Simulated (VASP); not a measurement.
Wanted: the native input for a VASP 6.6.1 run.

| Quantity | Value |
| --- | --- |
| Task | single point |
| Functional | PBE |
| Potentials or basis | VASP PAW PBE potentials, release 64 (Nb_sv) |
| Cutoff | 520 eV |
| k mesh | 8 × 8 × 8 |
| Occupations | gaussian, width 0.1 eV |
| Spin | no spin polarisation |
| Dipole correction | no |
| Further INCAR settings | ALGO = Fast; EDIFF = 1e-06; NBANDS = 12 |

The structure of Nb lies in POSCAR:

```
Nb
1.0
    1.6550128185     -2.3409188244     -0.0704563558
    1.6550128185      2.3409188244     -0.0704563558
   -1.5567951661      0.0000000000      2.4127179600
Nb
1
Direct
    0.5000000000      0.5000000000      0.5000000000
```

The cell was generated, and may not be a known phase.

These files were run (other wordings do the same):

INCAR

```
  ALGO = Fast
  EDIFF = 1E-6
  ENCUT = 520
  GGA = PE
  ISIF = 2
  ISMEAR = 0
  LASPH = T
  LCHARG = F
  LREAL = F
  LWAVE = F
  NBANDS = 12
  NELM = 80
  PREC = Accurate
  SIGMA = 0.1
```

KPOINTS

```
k-points
0
Gamma
  8 8 8
```

Potentials or basis: VASP PAW PBE potentials, release 64 (Nb_sv).

Run with:

```bash
$ cat potpaw_PBE.64/Nb_sv/POTCAR > POTCAR
$ mpirun -np 1 vasp_std > vasp.out
```

It gave:

```
Pressure               : -0.3 GPa
Band gap on the k mesh : zero (an odd number of electrons rules out a gap without spin polarisation)
```

It took 26 s on 1 thread of Intel(R) Xeon(R) Platinum 8488C (Sapphire Rapids), on a shared host, peak memory 0.15 GiB.
